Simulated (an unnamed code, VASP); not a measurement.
**MgCdTeS: VASP beside the unnamed code**

```
Mg Cd Te S
1.0
     4.20737    0.00000    0.00000
    -2.10369    3.64369    0.00000
     0.00000    0.00000    7.00770
Mg Cd Te S
1 1 1 1
Direct
  0.33333 0.66667 0.96130
  0.00000 0.00000 0.43808
  0.66667 0.33333 0.64915
  0.00000 0.00000 0.08066
```

Change from the starting cell: species swapped into the SrAlGeH type (P3m1, No. 156).

Alike in both runs: functional PBE; k mesh 6 × 6 × 4; occupations gaussian, width 0.02 eV; no spin polarisation.

The unnamed code relaxed the structure, and its values are those at the end. VASP's run is a single point on that final structure, the one shown.

|  | VASP | unnamed code |
| --- | --- | --- |
| version | VASP 6.6.1 | unnamed code |
| potentials or method | VASP PAW PBE potentials, release 64 (Mg, Cd, Te, S), cutoff 600 eV | scalar-relativistic, plane waves, PAW |
| valence electrons in the cell | 26 | 52 |

VASP gave:

- gap on the k mesh at the Fermi level (eV): 0.84
- least direct gap on the mesh (eV): 0.84
- pressure (GPa): 0.0
- rms of the force components (eV/Å): 0.016

Question: Estimate the unnamed code's values.

Answer: gap on the k mesh at the Fermi level (eV): 0.84; least direct gap on the mesh (eV): 0.84; pressure (GPa): 0.0; rms of the force components (eV/Å): 0.002.

VASP's potentials hold 26 valence electrons a cell and the unnamed code's 52, so a difference there can come from the potentials and not from the codes.

Spin-orbit coupling is off throughout.

How long it took:

|  | VASP | unnamed code |
| --- | --- | --- |
| wall time | not given | 9.8 s |
| run on | 1 core | 1 thread |
| processor | Intel Xeon 8259CL | AMD EPYC 9R45 (Zen 5) |
| launch command | `mpirun -np 1 vasp_std > vasp.out` | `dft run input.yaml --threads 1 --pin off --max-ram 2560MiB --backend cpu --events-out ev --progress --plain --runs-dir out` |

Each run was timed once on a host shared with other jobs, which can slow it. The unnamed code's time covers its whole relaxation, of 3 steps. The unnamed code was a development build. These times show the scale of the cost.
